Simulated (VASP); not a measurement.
Input of a VASP 6.6.1 run:

The input INCAR:

```
ALGO = Normal
DIPOL = 0.5 0.5 0.500
EDIFF = 1E-6
ENCUT = 400
GGA = PE
GGA_COMPAT = F
IDIPOL = 3
ISIF = 2
ISMEAR = 0
LASPH = T
LCHARG = T
LDIPOL = T
LELF = T
LREAL = F
LVACPOTAV = T
LVHAR = T
LWAVE = F
NBANDS = 20
NELM = 120
NELMDL = -8
PREC = Accurate
SIGMA = 0.02
```

File KPOINTS:

```
k-points
0
Gamma
  9 9 1
```

Contents of POSCAR:

```
MoS2
1.0
    3.1847432550      0.0000000000      0.0000000000
   -1.5923716280      2.7580685640      0.0000000000
    0.0000000000      0.0000000000     26.2508232100
S Mo
2 1
Direct
    0.3333333333      0.6666666667      0.4404702173
    0.3333333333      0.6666666667      0.5595297827
    0.6666666667      0.3333333333      0.5000000000
```

Potentials or basis: VASP PAW PBE potentials, release 64 (S, Mo_sv).

Launch:

```console
$ cat potpaw_PBE.64/S/POTCAR potpaw_PBE.64/Mo_sv/POTCAR > POTCAR
$ mpirun -np 1 vasp_std > vasp.out
```

(1) What does it give for the largest force?

(2) Predict the band gap on the k mesh.

## Answers

(1) 0.009 eV/Å.

(2) 1.67 eV (least direct gap 1.68 eV).

Timing: the PBE single point behind this (3 atoms in its input) took 40 s on one MPI rank of Intel Xeon 8481C. The host was shared with other jobs, which can slow a run.
